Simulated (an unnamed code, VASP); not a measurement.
HfTi3O8 in VASP and in the unnamed code

```xyz
12
Lattice="3.7267 0.0000 0.0000 0.0000 6.2713 0.0000 0.0000 0.0000 5.6843" Properties=species:S:1:pos:R:3 pbc="T T T"
Ti    1.8634    1.5758    3.1116
Ti    1.8634    4.6955    3.1116
Ti    0.0000    3.1357   -0.3342
Hf    0.0000    0.0000   -0.1993
O     1.8634    0.0000    2.0948
O     0.0000    1.7180    0.7606
O     0.0000    1.5524    3.7569
O     1.8634    0.0000    4.6908
O     1.8634    3.1357    2.1960
O     0.0000    4.5533    0.7606
O     0.0000    4.7190    3.7569
O     1.8634    3.1357    4.7152
```

Alike in both runs: task single point; functional PBE; k mesh 8 × 4 × 4; occupations fermi-dirac, width 0.02 eV; no spin polarisation.

|  | VASP | unnamed code |
| --- | --- | --- |
| version | VASP 6.6.1 | unnamed code |
| potentials or method | VASP PAW PBE potentials, release 64 (Ti_sv, Hf_pv, O) | plane waves, PAW |
| plane-wave cutoff (eV) | 520 | 420 |
| valence electrons in the cell | 94 | 110 |

The unnamed code gave:

- gap on the k mesh at the Fermi level (eV): 2.90
- pressure (GPa): 5.1
- rms of the force components (eV/Å): 0.076

Q: What did VASP give for the same quantities?

A: gap on the k mesh at the Fermi level (eV): 2.88; pressure (GPa): 5.0; rms of the force components (eV/Å): 0.109.

VASP's potentials hold 94 valence electrons a cell and the unnamed code's 110, so a difference there can come from the potentials and not from the codes.

Neither program's run includes spin-orbit coupling.

Run times:

|  | VASP | unnamed code |
| --- | --- | --- |
| wall time | not given | 7.5 s |
| run on | 1 core | 2 threads |
| processor | Intel Xeon Platinum 8259CL (Skylake/Cascade Lake) | AMD EPYC 7R13 (Zen 3) |
| GPUs | none | 1 NVIDIA H100 GPU |
| launch command | `mpirun -np 1 vasp_std > vasp.out` | not recorded |

Each run was timed once on a shared host, so it is rough. A time includes anything else that the run computed. The unnamed code was a development build.
